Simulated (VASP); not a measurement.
# CsH (I4/mmm) in VASP: notebook

The runs below take CsH through single point, with r2SCAN.

All numbers are computed with VASP 6.6.1; they aren't measurements. Logs are shortened: lines on timing, memory, paths and dates and some standing lists are left out, and cuts for length are marked.

## 1. The cell of the first run

It takes space group I4/mmm (No. 139, tetragonal). Conventional cell: a = 4.689 Å, b = 4.689 Å, c = 6.121 Å, α = 90.00°, β = 90.00°, γ = 90.00°. Within 4.0 Å of Cs (site symmetry 4/mmm) lie 6 H at 3.06 to 3.32 Å. Within 4.0 Å of H (site symmetry 4/mmm) lie 6 Cs at 3.06 to 3.32 Å.

## 2. Single point, r2SCAN (strain +0.040 along x and y, -0.040 along z)

Contents of POSCAR:

```
CsH
1.0
    0.0000000000      3.3155200000      3.0604800000
    3.3155200000      0.0000000000      3.0604800000
    3.3155200000      3.3155200000      0.0000000000
Cs H
1 1
Direct
    0.0000000000      0.0000000000      0.0000000000
    0.5000000000      0.5000000000      0.5000000000
```

Contents of INCAR.step1:

```
  PREC = Accurate
  ENCUT = 520
  ISMEAR = 0
  SIGMA = 0.05
  LREAL = F
  LASPH = T
  NELM = 60
  NBANDS = 12
  GGA = PE
  ALGO = Normal
  EDIFF = 1E-4
  LWAVE = T
  LCHARG = F
```

Contents of INCAR.step2:

```
  PREC = Accurate
  ENCUT = 520
  EDIFF = 1E-6
  ISMEAR = 0
  SIGMA = 0.05
  LREAL = F
  LASPH = T
  NELM = 60
  ALGO = Normal
  ISIF = 2
  LWAVE = F
  LCHARG = T
  METAGGA = R2SCAN
  LMIXTAU = T
  LELF = T
  LVHAR = T
  NBANDS = 12
  ISTART = 1
```

Contents of KPOINTS:

```
Automatic mesh
0
Gamma
  6 6 6
```

Potentials or basis: VASP PAW PBE potentials, release 64 (Cs_sv, H).

Started as:

```console
$ cat potpaw_PBE.64/Cs_sv/POTCAR potpaw_PBE.64/H/POTCAR > POTCAR
$ cp INCAR.step1 INCAR
$ mpirun -np 1 vasp_std > vasp.out
$ cp INCAR.step2 INCAR
$ mpirun -np 1 vasp_std > vasp.out
```

OUTCAR:

```text
PREC = Accurate
   ENCUT = 520
   EDIFF = 1E-6
   ISMEAR = 0
   LREAL = F
   LASPH = T
   NELM = 60
   ISIF = 2
   METAGGA = R2SCAN
   ISTART = 1

 ion  position               nearest neighbor table
   1  0.000  0.000  0.000-
   2  0.500  0.500  0.500-

  LATTYP: Found a body centered tetragonal cell.
 ALAT       =     4.6888533503
 C/A-ratio  =     1.3054279037

  Lattice vectors:

 A1 = (   0.0000000000,  -3.3155200000,  -3.0604800000)
 A2 = (   0.0000000000,   3.3155200000,  -3.0604800000)
 A3 = (   3.3155200000,   0.0000000000,   3.0604800000)

Analysis of symmetry for initial positions (statically):
=====================================================================
 Subroutine PRICEL returns:
 Original cell was already a primitive cell.

 Routine SETGRP: Setting up the symmetry group for a
 body centered tetragonal supercell.

 Subroutine GETGRP returns: Found 16 space group operations
 (whereof 16 operations were pure point group operations)
 out of a pool of 16 trial point group operations.

The static configuration has the point symmetry D_4h.

Analysis of symmetry for dynamics (positions and initial velocities):
=====================================================================
 Subroutine PRICEL returns:
 Original cell was already a primitive cell.

 Routine SETGRP: Setting up the symmetry group for a
 body centered tetragonal supercell.

 Subroutine GETGRP returns: Found 16 space group operations
 (whereof 16 operations were pure point group operations)
 out of a pool of 16 trial point group operations.

The dynamic configuration has the point symmetry D_4h.

 Subroutine INISYM returns: Found 16 space group operations
 (whereof 16 operations are pure point group operations),
 and found     1 'primitive' translations

----------------------------------------------------------------------------------------

                                     Primitive cell

  volume of cell :      67.2857

  direct lattice vectors                    reciprocal lattice vectors
     0.000000000  3.315520000  3.060480000    -0.150805907  0.150805907  0.163373066
     3.315520000  0.000000000  3.060480000     0.150805907 -0.150805907  0.163373066
     3.315520000  3.315520000  0.000000000     0.150805907  0.150805907 -0.163373066

  length of vectors
     4.512118206  4.512118206  4.688853350     0.268655172  0.268655172  0.268655172

  position of ions in fractional coordinates (direct lattice)
     0.000000000  0.000000000  0.000000000
     0.500000000  0.500000000  0.500000000

  ion indices of the primitive-cell ions
   primitive index   ion index
                 1           1
                 2           2

----------------------------------------------------------------------------------------

 KPOINTS: Automatic mesh

Automatic generation of k-mesh.
 Grid dimensions read from file:
 generate k-points for:    6    6    6

 Generating k-lattice:

  Cartesian coordinates                     Fractional coordinates (reciprocal lattice)
    -0.025134318  0.025134318  0.027228844     0.166666667 -0.000000000  0.000000000
     0.025134318 -0.025134318  0.027228844    -0.000000000  0.166666667  0.000000000
     0.025134318  0.025134318 -0.027228844     0.000000000  0.000000000  0.166666667

  Length of vectors
     0.044775862  0.044775862  0.044775862

  Shift w.r.t. Gamma in fractional coordinates (k-lattice)
     0.000000000  0.000000000  0.000000000

 Subroutine IBZKPT returns following result:
 ===========================================

 Found     30 irreducible k-points:

 Following reciprocal coordinates:
            Coordinates               Weight
  0.000000  0.000000  0.000000      1.000000
  0.166667  0.000000  0.000000      8.000000
  0.333333  0.000000  0.000000      8.000000
  0.500000  0.000000  0.000000      4.000000
  0.166667  0.166667  0.000000      2.000000
  0.333333  0.166667  0.000000      8.000000
[... 16 lines left out ...]
  0.333333  0.000000  0.333333      4.000000
  0.500000  0.000000  0.333333     16.000000
 [... further k-points ...]
   k-points           NKPTS =     30   k-points in BZ     NKDIM =     30   number of bands    NBANDS=     12
   number of dos      NEDOS =    301   number of ions     NIONS =      2
   total plane-waves  NPLWV =  46656
   dimension x,y,z NGX =    36 NGY =   36 NGZ =   36
   dimension x,y,z NGXF=    72 NGYF=   72 NGZF=   72
   ions per type =               1   1
   NGX,Y,Z   is equivalent  to a cutoff of  13.26, 13.26, 12.76 a.u.
   NGXF,Y,Z  is equivalent  to a cutoff of  26.53, 26.53, 25.53 a.u.
 SYSTEM =  unknown system
   PREC   = accura    normal or accurate (medium, high low for compatibility)
   ISTART =      1    job   : 0-new  1-cont  2-samecut
   ICHARG =      0    charge: 1-file 2-atom 10-const
   ISPIN  =      1    spin polarized calculation?
   LNONCOLLINEAR =      F non collinear calculations
   LSORBIT =      F    spin-orbit coupling
   LASPH  =      T    aspherical Exc in radial PAW
   ENCUT  =  520.0 eV  38.22 Ry    6.18 a.u.   8.39  8.39  8.72*2*pi/ulx,y,z
   NELM   =     60;   NELMIN=  2; NELMDL=  0     # of ELM steps
   EDIFF  = 0.1E-05   stopping-criterion for ELM
   LREAL  =      F    real-space projection
   EDIFFG = 0.1E-04   stopping-criterion for IOM
   NSW    =      0    number of steps for IOM
   IBRION =     -1    ionic relax: 0-MD 1-quasi-New 2-CG
   NFREE  =      0    steps in history (QN), initial steepest desc. (CG)
   ISIF   =      2    stress and relaxation
   ISYM   =      2    0-nonsym 1-usesym 2-fastsym
   POTIM  = 0.5000    time-step for ionic-motion
   TEBEG  =    0.0;   TEEND  =   0.0 temperature during run
   PSTRESS=    0.0 pullay stress
   NELECT =      10.0000    total number of electrons
   NUPDOWN=      -1.0000    fix difference up-down
   EMIN   =  10.00;   EMAX   =-10.00  energy-range for DOS
   EFERMI =   0.00;   METHOD = LEGACY
   ISMEAR =     0;   SIGMA  =   0.05  broadening in eV -4-tet -1-fermi 0-gaus
   EFERMI_NEDOS =   21; number of points for ismear=-14 and -15
   IALGO  =     38    algorithm
   IMIX   =      4    mixing-type and parameters
     AMIX     =   0.40;   BMIX     =  1.00
     AMIX_MAG =   1.60;   BMIX_MAG =  1.00
  volume/ion in A,a.u.               =      33.64       227.03
  Fermi-wavevector in a.u.,A,eV,Ry     =   0.867163  1.638700 10.231187  0.751971
  Thomas-Fermi vector in A             =   1.985657
   LORBIT       =      0    0 simple, 1 ext, 2 COOP (PROOUT), +10 PAW based schemes
   METAGGA = R2SCAN    functional components
   LHFCALC =     F    Hartree Fock is set to
   AEXX    =    0.0000 exact exchange contribution
   IVDW    =     0    specifies the selected vdW correction
   LEPSILON=     F    determine dielectric tensor
   LRPA    =     F    only Hartree local field effects (RPA)
 non-spin polarized calculation
 Gauss-broadening in eV      SIGMA  =   0.05
  energy-cutoff  :      520.00
  volume of cell :       67.29
 maximum number of plane-waves:      1844
 NGX is ok and might be reduce to    36

 number of electron      10.0000001 magnetization

 Free energy of the ion-electron system (eV)
  ---------------------------------------------------
  ext. energy  EPLUGINS =         0.00000000
  ---------------------------------------------------
  free energy    TOTEN  =       -28.96794095 eV

  energy without entropy =      -28.96794095  energy(sigma->0) =      -28.96794095

 E-fermi :   0.0648     XC(G=0):  -7.4022

 val. band max:       -0.2549858618   @ k =   0.5000   0.0000   0.0000
 cond. band min:       2.4157398135   @ k =   0.5000   0.0000   0.0000
 fundamental gap:      2.6707256753
 Fermi energy:         0.0647736198

 k-point     1 :       0.0000    0.0000    0.0000
  band No.  band energies     occupation
      1     -22.3378      2.00000
      2      -8.4879      2.00000
      3      -8.4879      2.00000
      4      -8.4053      2.00000
      5      -1.8560      2.00000
      6       5.3200      0.00000
      7       5.3200      0.00000
      8       5.6155      0.00000
      9       5.6668      0.00000
     10       6.8119      0.00000
     11       8.0575      0.00000
     12       8.9347      0.00000

 k-point     2 :       0.1667    0.0000    0.0000
  band No.  band energies     occupation
      1     -22.3205      2.00000
      2      -8.6713      2.00000
      3      -8.5183      2.00000
      4      -8.4441      2.00000
      5      -1.4800      2.00000
      6       4.4591      0.00000
      7       5.3899      0.00000
      8       5.5902      0.00000
      9       5.8275      0.00000
     10       6.5837      0.00000
     11       7.3173      0.00000
     12      10.0019      0.00000

 k-point     3 :       0.3333    0.0000    0.0000
  band No.  band energies     occupation
      1     -22.2854      2.00000
      2      -9.0429      2.00000
      3      -8.5778      2.00000
      4      -8.4731      2.00000
      5      -0.7040      2.00000
      6       3.0606      0.00000
      7       4.9544      0.00000
      8       5.5601      0.00000
      9       6.3885      0.00000
     10       7.5139      0.00000
     11       7.5496      0.00000
     12      11.5253      0.00000
[... 286 lines left out ...]
 k-point    23 :       0.3333    0.0000    0.3333
  band No.  band energies     occupation
      1     -22.2736      2.00000
      2      -8.9966      2.00000
      3      -8.6152      2.00000
      4      -8.6019      2.00000
      5      -1.2157      2.00000
      6       3.7221      0.00000
      7       4.5283      0.00000
      8       6.8260      0.00000
      9       7.1627      0.00000
     10       7.3157      0.00000
     11       8.8131      0.00000
     12      10.4267      0.00000

 k-point    24 :       0.5000    0.0000    0.3333
  band No.  band energies     occupation
      1     -22.2560      2.00000
      2      -9.0654      2.00000
      3      -8.7386      2.00000
      4      -8.6251      2.00000
      5      -1.0879      2.00000
      6       3.6168      0.00000
      7       4.7285      0.00000
      8       6.6768      0.00000
      9       7.4299      0.00000
     10       8.4819      0.00000
     11       8.9522      0.00000
     12       9.5799      0.00000

 [... further k-points ...]

------------------------ aborting loop because EDIFF is reached ----------------------------------------

  FORCE on cell =-STRESS in cart. coord.  units (eV):
  Direction    XX          YY          ZZ          XY          YZ          ZX
  --------------------------------------------------------------------------------------
  -------------------------------------------------------------------------------------
  Total       -0.3149052     -0.3149052      0.4387682      0.0000000      0.0000000     -0.0000000
  in kB       -7.4983818     -7.4983818     10.4477530      0.0000000      0.0000000     -0.0000000
  external PRESSURE =      -1.5163369 kB  Pullay stress =       0.0000000 kB

 VOLUME and BASIS-vectors are now :
 -----------------------------------------------------------------------------
  energy-cutoff  :      520.00
  volume of cell :       67.29
      direct lattice vectors                 reciprocal lattice vectors
     0.000000000  3.315520000  3.060480000    -0.150805907  0.150805907  0.163373066
     3.315520000  0.000000000  3.060480000     0.150805907 -0.150805907  0.163373066
     3.315520000  3.315520000  0.000000000     0.150805907  0.150805907 -0.163373066

 POSITION                                       TOTAL-FORCE (eV/Angst)
 -----------------------------------------------------------------------------------
      0.00000      0.00000      0.00000         0.000000      0.000000      0.000000
      3.31552      3.31552      3.06048         0.000000      0.000000      0.000000
 -----------------------------------------------------------------------------------
    total drift:                               -0.000000      0.000000      0.000000

  FREE ENERGIE OF THE ION-ELECTRON SYSTEM (eV)
  ---------------------------------------------------
  free  energy   TOTEN  =       -28.9679409545 eV

  energy  without entropy=      -28.9679409545  energy(sigma->0) =      -28.96794095
```

It took 84 s on 1 thread of Intel Xeon 8481C, shared host; peak memory 0.22 GiB.

What came out:

| Property | Result |
| --- | --- |
| Free energy | -28.9679 eV |
| Pressure | -0.2 GPa |
| Band gap on the k mesh | 2.67 eV |

Stress tensor (GPa, compression positive):
```
-0.75  0.00  0.00
 0.00 -0.75  0.00
 0.00  0.00  1.04
```

Caveat: the cell differs from its parent crystal (strain +0.040 along x and y, -0.040 along z); the PAW data sets were made with another functional, which shifts forces and pressure a little; spin-orbit coupling is left out, which moves the levels of the heavy elements.

## 3. Single point, r2SCAN (strain +0.080 along x and y, -0.080 along z)

Contents of POSCAR:

```
CsH
1.0
    0.0000000000      3.4430400000      2.9329600000
    3.4430400000      0.0000000000      2.9329600000
    3.4430400000      3.4430400000      0.0000000000
Cs H
1 1
Direct
    0.0000000000      0.0000000000      0.0000000000
    0.5000000000      0.5000000000      0.5000000000
```

Contents of INCAR.step1:

```
SYSTEM = CsH
ALGO     = Normal         ! electronic algorithm
EDIFF    = 1E-4           ! SCF threshold, eV
ENCUT    = 520            ! plane-wave cutoff, eV
GGA      = PE             ! functional
ISMEAR   = 0              ! smearing method
LASPH    = .TRUE.         ! aspherical terms in the spheres
LCHARG   = .FALSE.        ! write CHGCAR
LREAL    = .FALSE.        ! projectors in reciprocal space
LWAVE    = .TRUE.         ! write WAVECAR
NBANDS   = 12             ! bands
NELM     = 100            ! most SCF steps
PREC     = Accurate       ! precision mode
SIGMA    = 0.05           ! smearing width, eV
```

Contents of INCAR.step2:

```
SYSTEM = CsH
ALGO     = Normal         ! electronic algorithm
EDIFF    = 1E-6           ! SCF threshold, eV
ENCUT    = 520            ! plane-wave cutoff, eV
ISIF     = 2              ! what is computed and relaxed
ISMEAR   = 0              ! smearing method
ISTART   = 1            
LASPH    = .TRUE.         ! aspherical terms in the spheres
LCHARG   = .TRUE.         ! write CHGCAR
LELF     = .TRUE.         ! ELF
LMIXTAU  = .TRUE.       
LREAL    = .FALSE.        ! projectors in reciprocal space
LVHAR    = .TRUE.       
LWAVE    = .FALSE.        ! write WAVECAR
METAGGA  = R2SCAN         ! meta-GGA
NBANDS   = 12             ! bands
NELM     = 100            ! most SCF steps
PREC     = Accurate       ! precision mode
SIGMA    = 0.05           ! smearing width, eV
```

Contents of KPOINTS:

```
k-points
0
G
  6 6 6
  0 0 0
```

Potentials or basis: VASP PAW PBE potentials, release 64 (Cs_sv, H).

Started as:

```console
$ cat potpaw_PBE.64/Cs_sv/POTCAR potpaw_PBE.64/H/POTCAR > POTCAR
$ cp INCAR.step1 INCAR
$ mpirun -np 1 vasp_std > vasp.out
$ cp INCAR.step2 INCAR
$ mpirun -np 1 vasp_std > vasp.out
```

OUTCAR:

```text
SYSTEM = CsH
   EDIFF = 1E-6
   ENCUT = 520
   ISIF = 2
   ISMEAR = 0
   ISTART = 1
   LASPH = .TRUE.
   LREAL = .FALSE.
   METAGGA = R2SCAN
   NELM = 100
   PREC = Accurate

 ion  position               nearest neighbor table
   1  0.000  0.000  0.000-
   2  0.500  0.500  0.500-

  LATTYP: Found a body centered tetragonal cell.
 ALAT       =     4.8691938638
 C/A-ratio  =     1.2047004420

  Lattice vectors:

 A1 = (   0.0000000000,  -3.4430400000,  -2.9329600000)
 A2 = (   0.0000000000,   3.4430400000,  -2.9329600000)
 A3 = (   3.4430400000,   0.0000000000,   2.9329600000)

Analysis of symmetry for initial positions (statically):
=====================================================================
 Subroutine PRICEL returns:
 Original cell was already a primitive cell.

 Routine SETGRP: Setting up the symmetry group for a
 body centered tetragonal supercell.

 Subroutine GETGRP returns: Found 16 space group operations
 (whereof 16 operations were pure point group operations)
 out of a pool of 16 trial point group operations.

The static configuration has the point symmetry D_4h.
[... 173 lines left out ...]
      3      -8.6475      2.00000
      4      -8.4977      2.00000
      5      -1.9252      2.00000
      6       4.8913      0.00000
      7       5.1709      0.00000
      8       5.1709      0.00000
      9       5.8083      0.00000
     10       6.2231      0.00000
     11       8.8602      0.00000
     12       8.9458      0.00000
[... 331 lines left out ...]
 k-point    24 :       0.5000    0.0000    0.3333
  band No.  band energies     occupation
      1     -22.3733      2.00000
      2      -9.1766      2.00000
      3      -8.8320      2.00000
      4      -8.7127      2.00000
      5      -1.1637      2.00000
      6       3.6191      0.00000
      7       4.3691      0.00000
      8       6.2868      0.00000
      9       7.6118      0.00000
     10       8.0014      0.00000
     11       8.5892      0.00000
     12       9.4342      0.00000

 [... further k-points ...]

------------------------ aborting loop because EDIFF is reached ----------------------------------------

  FORCE on cell =-STRESS in cart. coord.  units (eV):
  Direction    XX          YY          ZZ          XY          YZ          ZX
  --------------------------------------------------------------------------------------
  -------------------------------------------------------------------------------------
  Total       -0.5192923     -0.5192923      1.0676474      0.0000000      0.0000000     -0.0000000
  in kB      -11.9647114    -11.9647114     24.5990398      0.0000000      0.0000000     -0.0000000
  external PRESSURE =       0.2232057 kB  Pullay stress =       0.0000000 kB

 VOLUME and BASIS-vectors are now :
 -----------------------------------------------------------------------------
  energy-cutoff  :      520.00
  volume of cell :       69.54
      direct lattice vectors                 reciprocal lattice vectors
     0.000000000  3.443040000  2.932960000    -0.145220503  0.145220503  0.170476242
     3.443040000  0.000000000  2.932960000     0.145220503 -0.145220503  0.170476242
     3.443040000  3.443040000  0.000000000     0.145220503  0.145220503 -0.170476242

 POSITION                                       TOTAL-FORCE (eV/Angst)
 -----------------------------------------------------------------------------------
      0.00000      0.00000      0.00000         0.000000      0.000000     -0.000000
      3.44304      3.44304      2.93296         0.000000      0.000000      0.000000
 -----------------------------------------------------------------------------------
    total drift:                               -0.000000      0.000000      0.000000

  FREE ENERGIE OF THE ION-ELECTRON SYSTEM (eV)
  ---------------------------------------------------
  free  energy   TOTEN  =       -28.9049239853 eV

  energy  without entropy=      -28.9049239853  energy(sigma->0) =      -28.90492399
```

Wall time 82 s (1 thread of Intel Xeon 8481C, shared host); peak memory 0.22 GiB.

Results:

| Quantity | Value |
| --- | --- |
| Free energy | -28.9049 eV |
| Pressure | 0.0 GPa |
| Band gap on the k mesh | 2.61 eV |

Caveat: the cell differs from its parent crystal (strain +0.080 along x and y, -0.080 along z); the PAW data sets were made with another functional, which shifts forces and pressure a little; spin-orbit coupling is left out, which moves the levels of the heavy elements. A k mesh can miss the band edges.

(Continued in part 2 of 2.)
